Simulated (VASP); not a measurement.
# Ti3Al (P-6m2) in VASP: a series of runs

Ti3Al is run at these levels: PBE; tasks: single point.

All numbers are computed with VASP 6.6.1; they aren't measurements. Logs are shortened: lines on timing, memory, paths and dates and some standing lists are left out, and cuts for length are marked.

### Step 1. The cell of the first run

The structure is hexagonal, space group P-6m2 (No. 187). The conventional cell has a = 2.908 Å, b = 2.908 Å, c = 8.623 Å, α = 90.00°, β = 90.00°, γ = 120.00°. Within 3.6 Å of Ti (site symmetry -6m2) lie 12 Ti at 2.73 to 2.91 Å. Ti (site symmetry 3m) has 9 Ti at 2.73 to 2.91 Å and 3 Al at 2.74 Å within 3.6 Å. Al (site symmetry -6m2) has 6 Ti at 2.74 Å and 6 Al at 2.91 Å within 3.6 Å.

### Step 2. Single point, PBE (15.78 Å³/atom)

File INCAR:

```
  PREC = Accurate
  ENCUT = 520
  EDIFF = 1E-7
  ISMEAR = 0
  SIGMA = 0.15
  LREAL = F
  LASPH = T
  NELM = 100
  ALGO = Fast
  ISIF = 2
  LWAVE = F
  LCHARG = F
  GGA = PE
  NBANDS = 28
```

File KPOINTS:

```
Automatic mesh
0
Gamma
  18 18 6
```

File POSCAR:

```
Ti3Al
1.0
    2.9076379547      0.0000000000      0.0000000000
   -1.4538189773      2.5180883338      0.0000000000
    0.0000000000      0.0000000000      8.6226003546
Ti Al
3 1
Direct
    0.6666666667      0.3333333333      0.0000000000
    0.3333333333      0.6666666667      0.7504575700
    0.3333333333      0.6666666667      0.2495424300
    0.6666666667      0.3333333333      0.5000000000
```

Potentials or basis: VASP PAW PBE potentials, release 64 (Ti_sv, Al).

On the command line:

```bash
$ cat potpaw_PBE.64/Ti_sv/POTCAR potpaw_PBE.64/Al/POTCAR > POTCAR
$ mpirun -np 1 vasp_std > vasp.out
```

OUTCAR:

```text
PREC = Accurate
   ENCUT = 520
   EDIFF = 1E-7
   ISMEAR = 0
   LREAL = F
   LASPH = T
   NELM = 100
   ISIF = 2
   GGA = PE

 ion  position               nearest neighbor table
   1  0.667  0.333  0.000-   2 2.73   3 2.73   2 2.73   3 2.73   2 2.73   3 2.73
   2  0.333  0.667  0.750-   1 2.73   1 2.73   1 2.73   4 2.74   4 2.74   4 2.74
   3  0.333  0.667  0.250-   1 2.73   1 2.73   1 2.73   4 2.74   4 2.74   4 2.74
   4  0.667  0.333  0.500-   2 2.74   3 2.74   2 2.74   3 2.74   2 2.74   3 2.74

  LATTYP: Found a hexagonal cell.
 ALAT       =     2.9076379547
 C/A-ratio  =     2.9655000000

  Lattice vectors:

 A1 = (   2.9076379547,   0.0000000000,   0.0000000000)
 A2 = (  -1.4538189773,   2.5180883338,   0.0000000000)
 A3 = (   0.0000000000,   0.0000000000,   8.6226003546)

Analysis of symmetry for initial positions (statically):
=====================================================================
 Subroutine PRICEL returns:
 Original cell was already a primitive cell.

 Routine SETGRP: Setting up the symmetry group for a
 hexagonal supercell.

 Subroutine GETGRP returns: Found 12 space group operations
 (whereof 12 operations were pure point group operations)
 out of a pool of 24 trial point group operations.

The static configuration has the point symmetry D_3h.

Analysis of symmetry for dynamics (positions and initial velocities):
=====================================================================
 Subroutine PRICEL returns:
 Original cell was already a primitive cell.

 Routine SETGRP: Setting up the symmetry group for a
 hexagonal supercell.

 Subroutine GETGRP returns: Found 12 space group operations
 (whereof 12 operations were pure point group operations)
 out of a pool of 24 trial point group operations.

The dynamic configuration has the point symmetry D_3h.

 Subroutine INISYM returns: Found 12 space group operations
 (whereof 12 operations are pure point group operations),
 and found     1 'primitive' translations

----------------------------------------------------------------------------------------

                                     Primitive cell

  volume of cell :      63.1320

  direct lattice vectors                    reciprocal lattice vectors
     2.907637955  0.000000000  0.000000000     0.343921773  0.198563328  0.000000000
    -1.453818977  2.518088334  0.000000000     0.000000000  0.397126656  0.000000000
     0.000000000  0.000000000  8.622600355     0.000000000  0.000000000  0.115974295

  length of vectors
     2.907637955  2.907637955  8.622600355     0.397126656  0.397126656  0.115974295

  position of ions in fractional coordinates (direct lattice)
     0.666666667  0.333333333  0.000000000
     0.333333333  0.666666667  0.750457570
     0.333333333  0.666666667  0.249542430
     0.666666667  0.333333333  0.500000000

  ion indices of the primitive-cell ions
   primitive index   ion index
                 1           1
                 2           2
                 3           3
                 4           4

----------------------------------------------------------------------------------------

 KPOINTS: Automatic mesh

Automatic generation of k-mesh.
 Grid dimensions read from file:
 generate k-points for:   18   18    6

 Generating k-lattice:

  Cartesian coordinates                     Fractional coordinates (reciprocal lattice)
     0.019106765  0.011031296  0.000000000     0.055555556  0.000000000  0.000000000
     0.000000000  0.022062592  0.000000000     0.000000000  0.055555556  0.000000000
     0.000000000  0.000000000  0.019329049     0.000000000  0.000000000  0.166666667

  Length of vectors
     0.022062592  0.022062592  0.019329049

  Shift w.r.t. Gamma in fractional coordinates (k-lattice)
     0.000000000  0.000000000  0.000000000

 Subroutine IBZKPT returns following result:
 ===========================================

 Found    148 irreducible k-points:

 Following reciprocal coordinates:
            Coordinates               Weight
  0.000000  0.000000  0.000000      1.000000
  0.055556 -0.000000  0.000000      6.000000
  0.111111 -0.000000  0.000000      6.000000
  0.166667  0.000000  0.000000      6.000000
  0.222222  0.000000  0.000000      6.000000
  0.277778 -0.000000  0.000000      6.000000
[... 16 lines left out ...]
  0.333333  0.111111  0.000000     12.000000
  0.388889  0.111111  0.000000     12.000000
 [... further k-points ...]
   k-points           NKPTS =    148   k-points in BZ     NKDIM =    148   number of bands    NBANDS=     28
   number of dos      NEDOS =    301   number of ions     NIONS =      4
   total plane-waves  NPLWV =  36864
   dimension x,y,z NGX =    24 NGY =   24 NGZ =   64
   dimension x,y,z NGXF=    48 NGYF=   48 NGZF=  128
   ions per type =               3   1
   NGX,Y,Z   is equivalent  to a cutoff of  13.72, 13.72, 12.34 a.u.
   NGXF,Y,Z  is equivalent  to a cutoff of  27.44, 27.44, 24.68 a.u.
 SYSTEM =  unknown system
[... 29 lines left out ...]
     AMIX_MAG =   1.60;   BMIX_MAG =  1.00
  volume/ion in A,a.u.               =      15.78       106.51
  Fermi-wavevector in a.u.,A,eV,Ry     =   1.394269  2.634786 26.449529  1.943986
  Thomas-Fermi vector in A             =   2.517834
   LORBIT       =      0    0 simple, 1 ext, 2 COOP (PROOUT), +10 PAW based schemes
   GGA     = PE    functional components
   LHFCALC =     F    Hartree Fock is set to
   AEXX    =    0.0000 exact exchange contribution
   IVDW    =     0    specifies the selected vdW correction
   LEPSILON=     F    determine dielectric tensor
   LRPA    =     F    only Hartree local field effects (RPA)
 non-spin polarized calculation
 RMM-DIIS sequential band-by-band and
 Gauss-broadening in eV      SIGMA  =   0.15
  energy-cutoff  :      520.00
  volume of cell :       63.13
 maximum number of plane-waves:      1754
 NGX is ok and might be reduce to    24
   NGX = 11   NGY = 11   NGZ = 33

 number of electron      38.9999999 magnetization

 Free energy of the ion-electron system (eV)
  ---------------------------------------------------
  ext. energy  EPLUGINS =         0.00000000
  ---------------------------------------------------
  free energy    TOTEN  =       -27.51686708 eV

  energy without entropy =      -27.47892402  energy(sigma->0) =      -27.49789555

 E-fermi :   8.8047     XC(G=0): -11.5604

 val. band max:        8.8044832216   @ k =   0.2222   0.2222   0.1667
 cond. band min:       8.8055208682   @ k =   0.1667   0.0556   0.1667
 fundamental gap:      0.0010376467
 Fermi energy:         8.8047472940

 k-point     1 :       0.0000    0.0000    0.0000
  band No.  band energies     occupation
      1     -47.7762      2.00000
      2     -47.6749      2.00000
      3     -47.5964      2.00000
      4     -24.4033      2.00000
      5     -24.0287      2.00000
      6     -23.7009      2.00000
[... 20 lines left out ...]
     27      10.9314      0.00000
     28      11.7465      0.00000

 k-point     2 :       0.0556   -0.0000    0.0000
  band No.  band energies     occupation
      1     -47.7726      2.00000
      2     -47.6724      2.00000
      3     -47.5952      2.00000
      4     -24.3971      2.00000
      5     -24.0313      2.00000
      6     -23.7129      2.00000
[... 20 lines left out ...]
     27      10.9158      0.00000
     28      11.7400      0.00000

 k-point     3 :       0.1111   -0.0000    0.0000
  band No.  band energies     occupation
      1     -47.7621      2.00000
      2     -47.6653      2.00000
      3     -47.5916      2.00000
      4     -24.3791      2.00000
      5     -24.0411      2.00000
      6     -23.7465      2.00000
[... 20 lines left out ...]
     27      10.8817      0.00000
     28      11.7312      0.00000

 k-point     4 :       0.1667    0.0000    0.0000
  band No.  band energies     occupation
      1     -47.7456      2.00000
      2     -47.6545      2.00000
      3     -47.5865      2.00000
      4     -24.3517      2.00000
      5     -24.0632      2.00000
      6     -23.7964      2.00000
[... 578 lines left out ...]
     27      11.8501      0.00000
     28      12.1207      0.00000

 k-point    23 :       0.3333    0.1111    0.0000
  band No.  band energies     occupation
      1     -47.6511      2.00000
      2     -47.5996      2.00000
      3     -47.5717      2.00000
      4     -24.2715      2.00000
      5     -24.2691      2.00000
      6     -24.0648      2.00000
[... 20 lines left out ...]
     27      12.0094      0.00000
     28      12.3493      0.00000

 k-point    24 :       0.3889    0.1111    0.0000
  band No.  band energies     occupation
      1     -47.6362      2.00000
      2     -47.5929      2.00000
      3     -47.5732      2.00000
      4     -24.3031      2.00000
      5     -24.2831      2.00000
      6     -24.0963      2.00000
[... 20 lines left out ...]
     27      12.1619      0.00000
     28      12.5336      0.00000

 [... further k-points ...]

------------------------ aborting loop because EDIFF is reached ----------------------------------------

  FORCE on cell =-STRESS in cart. coord.  units (eV):
  Direction    XX          YY          ZZ          XY          YZ          ZX
  --------------------------------------------------------------------------------------
  -------------------------------------------------------------------------------------
  Total        2.7911183      2.7911183      7.6263882      0.0000000      0.0000000     -0.0000000
  in kB       70.8335949     70.8335949    193.5441016      0.0000000      0.0000000     -0.0000000
  external PRESSURE =     111.7370971 kB  Pullay stress =       0.0000000 kB

 VOLUME and BASIS-vectors are now :
 -----------------------------------------------------------------------------
  energy-cutoff  :      520.00
  volume of cell :       63.13
      direct lattice vectors                 reciprocal lattice vectors
     2.907637955  0.000000000  0.000000000     0.343921773  0.198563328  0.000000000
    -1.453818977  2.518088334  0.000000000     0.000000000  0.397126656  0.000000000
     0.000000000  0.000000000  8.622600355     0.000000000  0.000000000  0.115974295

 POSITION                                       TOTAL-FORCE (eV/Angst)
 -----------------------------------------------------------------------------------
      1.45382      0.83936      0.00000         0.000000     -0.000000      0.000000
     -0.00000      1.67873      6.47090        -0.000000      0.000000      0.066713
     -0.00000      1.67873      2.15170        -0.000000     -0.000000     -0.066713
      1.45382      0.83936      4.31130        -0.000000     -0.000000      0.000000
 -----------------------------------------------------------------------------------
    total drift:                                0.000000     -0.000000      0.000000

  FREE ENERGIE OF THE ION-ELECTRON SYSTEM (eV)
  ---------------------------------------------------
  free  energy   TOTEN  =       -27.5168670771 eV

  energy  without entropy=      -27.4789240238  energy(sigma->0) =      -27.49789555
```

Run time: 18 min. Hardware: 1 thread of Intel Xeon Platinum 8488C (Sapphire Rapids), shared host; peak memory 0.34 GiB.

Results:

```
Free energy            : -27.5169 eV
Pressure               : 11.2 GPa
Largest force          : 0.067 eV/Å
Band gap on the k mesh : zero (an odd number of electrons rules out a gap without spin polarisation)
```

Forces in eV/Å, atoms in the order of the input:
```
Ti   0.000  0.000  0.000
Ti   0.000  0.000  0.067
Ti   0.000  0.000 -0.067
Al   0.000  0.000  0.000
```

Stress tensor (GPa, compression positive):
```
 7.08  0.00  0.00
 0.00  7.08  0.00
 0.00  0.00 19.35
```

Levels at points of the mesh, in eV from the Fermi level:
| k point | band 16 | band 17 | band 18 | band 19 | band 20 | band 21 | band 22 | band 23 | band 24 | band 25 |
| --- | --- | --- | --- | --- | --- | --- | --- | --- | --- | --- |
| (0.00, 0.00, 0.00) | -2.53 | -0.28 | 0.74 | 0.74 | 0.83 | 0.83 | 1.10 | 1.17 | 1.31 | 1.31 |
| (0.50, 0.00, 0.00) | -2.24 | -1.54 | -1.16 | -0.61 | -0.26 | 0.71 | 1.22 | 1.41 | 1.70 | 2.87 |
| (0.00, 0.00, 0.50) | -2.91 | -0.68 | 0.74 | 0.74 | 0.82 | 0.82 | 0.94 | 1.23 | 1.33 | 1.33 |
| (0.50, 0.00, 0.50) | -2.16 | -1.54 | -1.25 | -0.88 | -0.06 | 0.65 | 1.24 | 1.40 | 1.89 | 3.05 |

Caveat: the stress differs along the axes, from 7 to 19 GPa.

### Step 3. Single point, PBE (15.78 Å³/atom)

File INCAR:

```
SYSTEM = Ti3Al
PREC = Accurate
ENCUT = 520
EDIFF = 1E-6
ISMEAR = 0
SIGMA = 0.15
LREAL = .False.
LASPH = .True.
NELM = 100
ALGO = Fast
ISIF = 2
LWAVE = .False.
LCHARG = .True.
GGA = PE
LELF = .True.
LVHAR = .True.
NBANDS = 28
```

File KPOINTS:

```
regular mesh
0
Gamma
  18 18 6
  0 0 0
```

File POSCAR:

```
Ti3Al
1.0
    3.0276300985      0.0000000000      0.0000000000
   -1.5138150492      2.6220045785      0.0000000000
    0.0000000000      0.0000000000      7.9526759796
Ti Al
3 1
Direct
    0.6666666667      0.3333333333      0.0000000000
    0.3333333333      0.6666666667      0.7504575700
    0.3333333333      0.6666666667      0.2495424300
    0.6666666667      0.3333333333      0.5000000000
```

Potentials or basis: VASP PAW PBE potentials, release 64 (Ti_sv, Al).

On the command line:

```bash
$ cat potpaw_PBE.64/Ti_sv/POTCAR potpaw_PBE.64/Al/POTCAR > POTCAR
$ mpirun -np 1 vasp_std > vasp.out
```

It took 13 min on 1 thread of Intel Xeon Platinum 8488C (Sapphire Rapids), shared host; peak memory 0.33 GiB.

It converged, with:

```yaml
Free_energy: -26.8810 eV
Pressure: 13.1 GPa
Largest_force: 0.018 eV/Å
Band_gap_on_the_k_mesh: zero (an odd number of electrons rules out a gap without spin polarisation)
```

Forces in eV/Å, atoms in the order of the input:
```
Ti   0.000  0.000  0.000
Ti   0.000  0.000  0.018
Ti   0.000  0.000 -0.018
Al   0.000  0.000  0.000
```

Stress tensor (GPa, compression positive):
```
 4.63  0.00  0.00
 0.00  4.63  0.00
 0.00  0.00 30.12
```

Levels at points of the mesh, in eV from the Fermi level:
```csv
k point,band 16,band 17,band 18,band 19,band 20,band 21,band 22,band 23,band 24,band 25
"(0.00, 0.00, 0.00)",-2.47,0.33,0.33,0.38,0.38,0.62,1.17,1.17,1.83,1.83
"(0.50, 0.00, 0.00)",-2.29,-1.56,-0.81,-0.53,-0.16,0.25,1.22,1.44,1.71,3.18
"(0.00, 0.00, 0.50)",-2.43,0.19,0.35,0.35,0.36,0.36,1.22,1.22,1.71,1.71
"(0.50, 0.00, 0.50)",-2.23,-1.36,-1.13,-0.69,-0.29,0.14,1.56,1.71,1.83,2.86
```

Caveat: the stress differs along the axes, from 5 to 30 GPa.

### Step 4. Single point, PBE (15.78 Å³/atom)

File INCAR:

```
SYSTEM = Ti3Al
PREC = Accurate
ENCUT = 520
EDIFF = 1E-6
ISMEAR = 0
SIGMA = 0.15
LREAL = .False.
LASPH = .True.
NELM = 60
ALGO = Fast
ISIF = 2
LWAVE = .False.
LCHARG = .False.
GGA = PE
NBANDS = 28
```

File KPOINTS:

```
Automatic mesh
0
Gamma
  18 18 6
  0 0 0
```

File POSCAR:

```
Ti3Al
1.0
    2.7924012406      0.0000000000      0.0000000000
   -1.3962006203      2.4182904119      0.0000000000
    0.0000000000      0.0000000000      9.3489593534
Ti Al
3 1
Direct
    0.6666666667      0.3333333333      0.0000000000
    0.3333333333      0.6666666667      0.7504575700
    0.3333333333      0.6666666667      0.2495424300
    0.6666666667      0.3333333333      0.5000000000
```

On the command line:

```bash
$ cat potpaw_PBE.64/Ti_sv/POTCAR potpaw_PBE.64/Al/POTCAR > POTCAR
$ mpirun -np 1 vasp_std > vasp.out
```

It took 15 min on 1 thread of Intel Xeon Platinum 8488C (Sapphire Rapids), shared host; peak memory 0.35 GiB.

It converged, with:

| Property | Result |
| --- | --- |
| Free energy | -27.5609 eV |
| Pressure | 9.8 GPa |
| Largest force | 0.236 eV/Å |
| Band gap on the k mesh | zero (an odd number of electrons rules out a gap without spin polarisation) |

Forces in eV/Å, atoms in the order of the input:
```
Ti   0.000  0.000  0.000
Ti   0.000  0.000 -0.236
Ti   0.000  0.000  0.236
Al   0.000  0.000  0.000
```

Stress tensor (GPa, compression positive):
```
12.79  0.00  0.00
 0.00 12.79  0.00
 0.00  0.00  3.96
```

Levels at points of the mesh, in eV from the Fermi level:
| k point | band 17 | band 18 | band 19 | band 20 | band 21 | band 22 | band 23 | band 24 |
| --- | --- | --- | --- | --- | --- | --- | --- | --- |
| (0.00, 0.00, 0.00) | -1.23 | 0.20 | 0.42 | 1.01 | 1.01 | 1.10 | 1.10 | 1.35 |
| (0.50, 0.00, 0.00) | -1.64 | -1.50 | -0.75 | -0.36 | 1.14 | 1.20 | 1.25 | 2.11 |
| (0.00, 0.00, 0.50) | -1.40 | 0.17 | 0.44 | 1.01 | 1.01 | 1.10 | 1.10 | 1.35 |
| (0.50, 0.00, 0.50) | -1.71 | -1.38 | -1.17 | 0.23 | 0.81 | 1.00 | 1.22 | 2.20 |

Caveat: the stress differs along the axes, from 4 to 13 GPa.

### Step 5. Single point, PBE (15.78 Å³/atom)

File INCAR:

```
PREC = Accurate ; ENCUT = 520
EDIFF = 1E-6 ; ISMEAR = 0
SIGMA = 0.15 ; LREAL = F
LASPH = T ; NELM = 100
ALGO = Fast ; ISIF = 2
LWAVE = F ; LCHARG = F
GGA = PE ; NBANDS = 28
```

File KPOINTS:

```
regular mesh
0
Gamma
  18 18 6
```

File POSCAR:

```
Ti3Al
1.0
    2.6817165275      0.0000000000      0.0000000000
   -1.3408582638      2.3224346386      0.0000000000
    0.0000000000      0.0000000000     10.1366203024
Ti Al
3 1
Direct
    0.6666666667      0.3333333333      0.0000000000
    0.3333333333      0.6666666667      0.7504575700
    0.3333333333      0.6666666667      0.2495424300
    0.6666666667      0.3333333333      0.5000000000
```

On the command line:

```bash
$ cat potpaw_PBE.64/Ti_sv/POTCAR potpaw_PBE.64/Al/POTCAR > POTCAR
$ mpirun -np 1 vasp_std > vasp.out
```

Run time: 11 min. Hardware: 1 thread of Intel Xeon Platinum 8488C (Sapphire Rapids), shared host; peak memory 0.33 GiB.

The run converged. Its results:

```yaml
Free_energy: -27.0499 eV
Pressure: 9.6 GPa
Largest_force: 0.658 eV/Å
Band_gap_on_the_k_mesh: zero (an odd number of electrons rules out a gap without spin polarisation)
```

Forces on the atoms (eV/Å):
```
Ti   0.000  0.000  0.000
Ti   0.000  0.000 -0.658
Ti   0.000  0.000  0.658
Al   0.000  0.000  0.000
```

Stress tensor (GPa, compression positive):
```
16.84  0.00  0.00
 0.00 16.84  0.00
 0.00  0.00 -4.86
```

Levels at points of the mesh, in eV from the Fermi level:
| k point | band 16 | band 17 | band 18 | band 19 | band 20 | band 21 | band 22 | band 23 |
| --- | --- | --- | --- | --- | --- | --- | --- | --- |
| (0.00, 0.00, 0.00) | -2.97 | -2.07 | -0.51 | -0.26 | 1.19 | 1.19 | 1.24 | 1.24 |
| (0.50, 0.00, 0.00) | -2.26 | -1.86 | -1.78 | -0.89 | -0.44 | 1.21 | 1.24 | 1.89 |
| (0.00, 0.00, 0.50) | -3.89 | -1.98 | -0.51 | -0.25 | 1.19 | 1.19 | 1.24 | 1.24 |
| (0.50, 0.00, 0.50) | -2.28 | -1.88 | -1.51 | -1.41 | 0.42 | 0.64 | 0.81 | 1.87 |

Caveat: the stress differs along the axes, from -5 to 17 GPa.

### Step 6. The runs side by side

```tsv
cell	further INCAR settings	gap on the mesh (eV)	pressure (GPa)	largest force (eV/Å)
a = 2.908, b = 2.908, c = 8.623 Å, angles 90.0, 90.0, 120.0°, 4 atoms	ALGO = Fast; EDIFF = 1e-07; NBANDS = 28	none	11.2	0.07
a = 3.028, b = 3.028, c = 7.953 Å, angles 90.0, 90.0, 120.0°, 4 atoms	ALGO = Fast; EDIFF = 1e-06; NBANDS = 28	none	13.1	0.02
a = 2.792, b = 2.792, c = 9.349 Å, angles 90.0, 90.0, 120.0°, 4 atoms	ALGO = Fast; EDIFF = 1e-06; NBANDS = 28	none	9.8	0.24
a = 2.682, b = 2.682, c = 10.137 Å, angles 90.0, 90.0, 120.0°, 4 atoms	ALGO = Fast; EDIFF = 1e-06; NBANDS = 28	none	9.6	0.66
```

Alike in all rows: task single point; level PBE; potentials or basis VASP PAW PBE potentials, release 64 (Ti_sv, Al); no spin polarisation; k mesh 18 × 18 × 6; cutoff (eV) 520; smearing gaussian 0.15 eV.

Caveats: the stress differs along the axes, from 7 to 19 GPa (at least some runs); the stress differs along the axes, from 5 to 30 GPa (at least some runs); the stress differs along the axes, from 4 to 13 GPa (at least some runs); the stress differs along the axes, from -5 to 17 GPa (at least some runs).

Absolute energies hang on the potentials; compare differences alone.
